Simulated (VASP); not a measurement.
# Sb in VASP: single point with PBEsol+D4

Aim: the single point of Sb with PBEsol+D4.

Program: VASP 6.6.1. These are calculated values, not measurements. Logs are shortened: lines on timing, memory, paths and dates and some standing lists are left out, and cuts for length are marked.

## 1. The cell of the first run

The cell holds a slab with vacuum, 2 atoms: a = 3.990 Å, b = 3.990 Å, c = 25.210 Å, α = 90.00°, β = 90.00°, γ = 120.00°.

## 2. Single point, PBEsol+D4

INCAR

```
ALGO = Normal ; DIPOL = 0.5 0.5 0.659
EDIFF = 1E-6 ; ENCUT = 400
GGA = PS ; GGA_COMPAT = F
IDIPOL = 3 ; ISIF = 2
ISMEAR = 0 ; IVDW = 13
LASPH = T ; LCHARG = F
LDIPOL = T ; LREAL = F
LWAVE = F ; NBANDS = 12
NELM = 120 ; NELMDL = -8
PREC = Accurate ; SIGMA = 0.04
```

KPOINTS

```
k-points
0
Gamma
  12 12 1
```

POSCAR

```
Sb
1.0
    3.9900056267      0.0000000000      0.0000000000
   -1.9950028134      3.4554462340      0.0000000000
    0.0000000000      0.0000000000     25.2100000000
Sb
2
Direct
    0.0000000000      0.0000000000      0.6260029776
    0.6666666667      0.3333333333      0.6916114296
```

Potentials or basis: VASP PAW PBE potentials, release 64 (Sb).

Started as:

```
$ cat potpaw_PBE.64/Sb/POTCAR > POTCAR
$ mpirun -np 1 vasp_std > vasp.out
```

OUTCAR:

```text
EDIFF = 1E-6
   ENCUT = 400
   GGA = PS
   ISIF = 2
   ISMEAR = 0
   IVDW = 13
   LASPH = T
   LREAL = F
   NELM = 120
   NELMDL = -8
   PREC = Accurate

 ion  position               nearest neighbor table
   1  0.000  0.000  0.626-   2 2.84   2 2.84   2 2.84
   2  0.667  0.333  0.692-   1 2.84   1 2.84   1 2.84

  LATTYP: Found a hexagonal cell.
 ALAT       =     3.9900056267
 C/A-ratio  =     6.3182868293

  Lattice vectors:

 A1 = (   3.9900056267,   0.0000000000,   0.0000000000)
 A2 = (  -1.9950028134,   3.4554462340,   0.0000000000)
 A3 = (   0.0000000000,   0.0000000000,  25.2100000000)

Analysis of symmetry for initial positions (statically):
=====================================================================
 Subroutine PRICEL returns:
 Original cell was already a primitive cell.

 Routine SETGRP: Setting up the symmetry group for a
 hexagonal supercell.

 Subroutine GETGRP returns: Found 12 space group operations
 (whereof  6 operations were pure point group operations)
 out of a pool of 24 trial point group operations.

The static configuration has the point symmetry C_3v.
 The point group associated with its full space group is D_3d.

Analysis of symmetry for dynamics (positions and initial velocities):
=====================================================================
 Subroutine PRICEL returns:
 Original cell was already a primitive cell.

 Routine SETGRP: Setting up the symmetry group for a
 hexagonal supercell.

 Subroutine GETGRP returns: Found 12 space group operations
 (whereof  6 operations were pure point group operations)
 out of a pool of 24 trial point group operations.

The dynamic configuration has the point symmetry C_3v.
 The point group associated with its full space group is D_3d.

 Subroutine INISYM returns: Found 12 space group operations
 (whereof  6 operations are pure point group operations),
 and found     1 'primitive' translations

----------------------------------------------------------------------------------------

                                     Primitive cell

  volume of cell :     347.5766

  direct lattice vectors                    reciprocal lattice vectors
     3.990005627  0.000000000  0.000000000     0.250626213  0.144699112  0.000000000
    -1.995002813  3.455446234  0.000000000     0.000000000  0.289398223  0.000000000
     0.000000000  0.000000000 25.210000000     0.000000000  0.000000000  0.039666799

  length of vectors
     3.990005627  3.990005627 25.210000000     0.289398223  0.289398223  0.039666799

  position of ions in fractional coordinates (direct lattice)
     0.000000000  0.000000000  0.626002978
     0.666666667  0.333333333  0.691611430

  ion indices of the primitive-cell ions
   primitive index   ion index
                 1           1
                 2           2

----------------------------------------------------------------------------------------

 KPOINTS: k-points

Automatic generation of k-mesh.
 Grid dimensions read from file:
 generate k-points for:   12   12    1

 Generating k-lattice:

  Cartesian coordinates                     Fractional coordinates (reciprocal lattice)
     0.020885518  0.012058259  0.000000000     0.083333333  0.000000000  0.000000000
     0.000000000  0.024116519  0.000000000     0.000000000  0.083333333  0.000000000
     0.000000000  0.000000000  0.039666799     0.000000000  0.000000000  1.000000000

  Length of vectors
     0.024116519  0.024116519  0.039666799

  Shift w.r.t. Gamma in fractional coordinates (k-lattice)
     0.000000000  0.000000000  0.000000000

 Subroutine IBZKPT returns following result:
 ===========================================

 Found     19 irreducible k-points:

 Following reciprocal coordinates:
            Coordinates               Weight
  0.000000  0.000000  0.000000      1.000000
  0.083333  0.000000  0.000000      6.000000
  0.166667 -0.000000  0.000000      6.000000
  0.250000  0.000000  0.000000      6.000000
  0.333333  0.000000  0.000000      6.000000
  0.416667 -0.000000  0.000000      6.000000
[... 11 lines left out ...]
  0.333333  0.250000  0.000000     12.000000
  0.333333  0.333333  0.000000      2.000000
   k-points           NKPTS =     19   k-points in BZ     NKDIM =     19   number of bands    NBANDS=     12
   number of dos      NEDOS =    301   number of ions     NIONS =      2
   total plane-waves  NPLWV = 131712
   dimension x,y,z NGX =    28 NGY =   28 NGZ =  168
   dimension x,y,z NGXF=    56 NGYF=   56 NGZF=  336
   ions per type =               2
   NGX,Y,Z   is equivalent  to a cutoff of  11.67, 11.67, 11.08 a.u.
   NGXF,Y,Z  is equivalent  to a cutoff of  23.33, 23.33, 22.16 a.u.
 SYSTEM =  unknown system
   PREC   = accura    normal or accurate (medium, high low for compatibility)
   ISTART =      0    job   : 0-new  1-cont  2-samecut
   ICHARG =      2    charge: 1-file 2-atom 10-const
   ISPIN  =      1    spin polarized calculation?
   LNONCOLLINEAR =      F non collinear calculations
   LSORBIT =      F    spin-orbit coupling
   LASPH  =      T    aspherical Exc in radial PAW
   ENCUT  =  400.0 eV  29.40 Ry    5.42 a.u.   6.51  6.51 41.11*2*pi/ulx,y,z
   NELM   =    120;   NELMIN=  2; NELMDL= -8     # of ELM steps
   EDIFF  = 0.1E-05   stopping-criterion for ELM
   LREAL  =      F    real-space projection
   EDIFFG = 0.1E-04   stopping-criterion for IOM
   NSW    =      0    number of steps for IOM
   IBRION =     -1    ionic relax: 0-MD 1-quasi-New 2-CG
   NFREE  =      0    steps in history (QN), initial steepest desc. (CG)
   ISIF   =      2    stress and relaxation
   ISYM   =      2    0-nonsym 1-usesym 2-fastsym
   POTIM  = 0.5000    time-step for ionic-motion
   TEBEG  =    0.0;   TEEND  =   0.0 temperature during run
   PSTRESS=    0.0 pullay stress
   NELECT =      10.0000    total number of electrons
   NUPDOWN=      -1.0000    fix difference up-down
   EMIN   =  10.00;   EMAX   =-10.00  energy-range for DOS
   EFERMI =   0.00;   METHOD = LEGACY
   ISMEAR =     0;   SIGMA  =   0.04  broadening in eV -4-tet -1-fermi 0-gaus
   EFERMI_NEDOS =   21; number of points for ismear=-14 and -15
   IALGO  =     38    algorithm
   IMIX   =      4    mixing-type and parameters
     AMIX     =   0.40;   BMIX     =  1.00
     AMIX_MAG =   1.60;   BMIX_MAG =  1.00
  volume/ion in A,a.u.               =     173.79      1172.78
  Fermi-wavevector in a.u.,A,eV,Ry     =   0.501639  0.947960  3.423794  0.251642
  Thomas-Fermi vector in A             =   1.510252
   LORBIT       =      0    0 simple, 1 ext, 2 COOP (PROOUT), +10 PAW based schemes
   GGA     = PS    functional components
   LHFCALC =     F    Hartree Fock is set to
   AEXX    =    0.0000 exact exchange contribution
   IVDW    =    13    specifies the selected vdW correction
   LEPSILON=     F    determine dielectric tensor
   LRPA    =     F    only Hartree local field effects (RPA)
 non-spin polarized calculation
 Gauss-broadening in eV      SIGMA  =   0.04
  energy-cutoff  :      400.00
  volume of cell :      347.58
 maximum number of plane-waves:      6395
 NGX is ok and might be reduce to    28

 number of electron      10.0000000 magnetization

 dipolmoment           0.000000      0.000000     -0.000000 electrons x Angstroem

 number of electron       9.9999999 magnetization

 dipolmoment           0.000000      0.000000      0.000001 electrons x Angstroem

 Free energy of the ion-electron system (eV)
  ---------------------------------------------------
  ext. energy  EPLUGINS =         0.00000000
  ---------------------------------------------------
  free energy    TOTEN  =        -8.72787154 eV

  energy without entropy =       -8.72787154  energy(sigma->0) =       -8.72787154

 E-fermi :  -2.4726     XC(G=0):  -2.1986

 val. band max:       -2.6700770084   @ k =   0.0000   0.0000   0.0000
 cond. band min:      -1.6672230124   @ k =   0.3333   0.0000   0.0000
 fundamental gap:      1.0028539960
 Fermi energy:        -2.4726291885

 k-point     1 :       0.0000    0.0000    0.0000
  band No.  band energies     occupation
      1     -14.5947      2.00000
      2      -9.3395      2.00000
      3      -3.7078      2.00000
      4      -2.6701      2.00000
      5      -2.6701      2.00000
      6      -0.9360      0.00000
      7       0.1477      0.00000
      8       0.1477      0.00000
      9       1.4534      0.00000
     10       1.7363      0.00000
     11       2.2102      0.00000
     12       2.5184      0.00000

 k-point     2 :       0.0833    0.0000    0.0000
  band No.  band energies     occupation
      1     -14.5136      2.00000
      2      -9.3189      2.00000
      3      -3.6624      2.00000
      4      -3.4860      2.00000
      5      -2.8678      2.00000
      6      -0.4863      0.00000
      7       0.0916      0.00000
      8       0.3311      0.00000
      9       1.5742      0.00000
     10       1.8233      0.00000
     11       2.2952      0.00000
     12       2.6099      0.00000

 k-point     3 :       0.1667   -0.0000    0.0000
  band No.  band energies     occupation
      1     -14.2725      2.00000
      2      -9.2923      2.00000
      3      -4.7138      2.00000
      4      -3.5564      2.00000
      5      -3.2984      2.00000
      6      -0.9815      0.00000
      7       0.6666      0.00000
      8       0.7340      0.00000
      9       1.8385      0.00000
     10       2.0947      0.00000
     11       2.5414      0.00000
     12       2.8625      0.00000

 k-point     4 :       0.2500    0.0000    0.0000
  band No.  band energies     occupation
      1     -13.8800      2.00000
      2      -9.3851      2.00000
      3      -5.6992      2.00000
      4      -3.7483      2.00000
      5      -3.5195      2.00000
      6      -1.5285      0.00000
      7       0.7334      0.00000
      8       0.8689      0.00000
      9       2.0665      0.00000
     10       2.4972      0.00000
     11       2.9389      0.00000
     12       3.2401      0.00000

 k-point     5 :       0.3333    0.0000    0.0000
  band No.  band energies     occupation
      1     -13.3589      2.00000
      2      -9.7757      2.00000
      3      -6.1686      2.00000
      4      -4.1116      2.00000
      5      -3.7813      2.00000
      6      -1.6672      0.00000
      7       0.2036      0.00000
      8       0.8969      0.00000
      9       2.5500      0.00000
     10       2.7093      0.00000
     11       3.3470      0.00000
     12       3.7497      0.00000
[... 153 lines left out ...]
      1     -12.1989      2.00000
      2     -10.8824      2.00000
      3      -6.2205      2.00000
      4      -5.1187      2.00000
      5      -4.4897      2.00000
      6      -0.9647      0.00000
      7       0.2159      0.00000
      8       0.3933      0.00000
      9       2.5898      0.00000
     10       4.4191      0.00000
     11       4.6277      0.00000
     12       4.7344      0.00000

 k-point    17 :       0.2500    0.2500    0.0000
  band No.  band energies     occupation
      1     -12.5841      2.00000
      2     -10.4128      2.00000
      3      -6.1299      2.00000
      4      -5.6134      2.00000
      5      -4.0051      2.00000
      6      -1.0005      0.00000
      7      -0.1706      0.00000
      8       1.2430      0.00000
      9       3.4378      0.00000
     10       3.5980      0.00000
     11       4.0601      0.00000
     12       4.0859      0.00000

 k-point    18 :       0.3333    0.2500    0.0000
  band No.  band energies     occupation
      1     -12.0242      2.00000
      2     -10.9627      2.00000
      3      -6.4972      2.00000
      4      -5.2021      2.00000
      5      -4.4358      2.00000
      6      -1.3621      0.00000
      7       0.3300      0.00000
      8       0.9489      0.00000
      9       3.5413      0.00000
     10       4.0254      0.00000
     11       4.4173      0.00000
     12       4.9147      0.00000

 k-point    19 :       0.3333    0.3333    0.0000
  band No.  band energies     occupation
      1     -11.4767      2.00000
      2     -11.4767      2.00000
      3      -6.6952      2.00000
      4      -4.8040      2.00000
      5      -4.8040      2.00000
      6      -1.5962      0.00000
      7       0.7569      0.00000
      8       0.7569      0.00000
      9       3.7624      0.00000
     10       4.7671      0.00000
     11       4.7671      0.00000
     12       5.1515      0.00000

------------------------ aborting loop because EDIFF is reached ----------------------------------------

 vacuum level on the upper side and lower side of the slab       (xc-potential included)        -0.007        -0.007

  DFT-D4 for vdW energy calculation

  Edisp (eV):   -0.27163

  FORCE on cell =-STRESS in cart. coord.  units (eV):
  Direction    XX          YY          ZZ          XY          YZ          ZX
  --------------------------------------------------------------------------------------
  -------------------------------------------------------------------------------------
  Total       0.29571     0.29571     0.17932    -0.00000     0.00000     0.00000
  in kB       1.36308     1.36308     0.82658    -0.00000     0.00000     0.00000
  external pressure =        1.18 kB  Pullay stress =        0.00 kB

 VOLUME and BASIS-vectors are now :
 -----------------------------------------------------------------------------
  energy-cutoff  :      400.00
  volume of cell :      347.58
      direct lattice vectors                 reciprocal lattice vectors
     3.990005627  0.000000000  0.000000000     0.250626213  0.144699112  0.000000000
    -1.995002813  3.455446234  0.000000000     0.000000000  0.289398223  0.000000000
     0.000000000  0.000000000 25.210000000     0.000000000  0.000000000  0.039666799

 POSITION                                       TOTAL-FORCE (eV/Angst)
 -----------------------------------------------------------------------------------
      0.00000      0.00000     15.78154         0.000000     -0.000000     -0.109897
      1.99500      1.15182     17.43552        -0.000000      0.000000      0.109897
 -----------------------------------------------------------------------------------
    total drift:                               -0.000000      0.000000      0.000009

  FREE ENERGIE OF THE ION-ELECTRON SYSTEM (eV)
  ---------------------------------------------------
  free  energy   TOTEN  =        -8.9994970115 eV

  energy  without entropy=       -8.9994970115  energy(sigma->0) =       -8.99949701

 vacuum level on the upper side and lower side of the slab         1.955         1.956
```

Run time: 3.7 min. Hardware: 1 thread of Intel Xeon 8481C, shared host; peak memory 0.34 GiB.

Results:

* Free energy: -8.9995 eV
* Largest force: 0.110 eV/Å
* Band gap on the k mesh: 1.00 eV (least direct gap 1.73 eV)
* Dispersion energy per atom: -0.136 eV

Forces in eV/Å, atoms in the order of the input:
```
Sb   0.000  0.000 -0.110
Sb   0.000  0.000  0.110
```

Caveat: the PAW data sets were made with another functional, which shifts forces and pressure a little; spin-orbit coupling is left out, which moves the levels of the heavy elements.
